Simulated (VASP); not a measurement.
Input of a VASP 6.6.1 run:

File INCAR:

```
PREC     = Accurate       # precision mode
ENCUT    = 500            # plane-wave cutoff, eV
EDIFF    = 1E-6           # SCF threshold, eV
ISMEAR   = 0              # smearing method
SIGMA    = 0.02           # smearing width, eV
LREAL    = False          # projectors in reciprocal space
LASPH    = True           # aspherical terms in the spheres
NELM     = 120            # most SCF steps
ALGO     = Normal         # electronic algorithm
ISIF     = 2              # what is computed and relaxed
LWAVE    = False          # write WAVECAR
LCHARG   = False          # write CHGCAR
GGA      = PE             # functional
NBANDS   = 17             # bands
GGA_COMPAT= False
```

Contents of KPOINTS:

```
Automatic mesh
0
Gamma
  6 6 6
```

File POSCAR:

```
PbSe
1.0
    0.0000000000      3.0606500000      3.0606500000
    3.0606500000      0.0000000000      3.0606500000
    3.0606500000      3.0606500000      0.0000000000
Pb Se
1 1
Direct
    0.0000000000      0.0000000000      0.0000000000
    0.5000000000      0.5000000000      0.5000000000
```

Potentials or basis: VASP PAW PBE potentials, release 64 (Pb_d, Se).

Launch:

```console
$ cat potpaw_PBE.64/Pb_d/POTCAR potpaw_PBE.64/Se/POTCAR > POTCAR
$ mpirun -np 1 vasp_std > vasp.out
```

**Question.** Estimate the band gap on the k mesh.

**Answer.** 0.29 eV.

**Question.** Predict the pressure.

**Answer.** 2.4 GPa.

Caveat: spin-orbit coupling is left out, which moves the levels of the heavy elements. A k mesh can miss the band edges.

Cost: the PBE single point behind this (2 atoms in its input) took 14 s (wall time) on one MPI rank of Intel Xeon 8259CL. The host was shared with other jobs, which can slow a run.
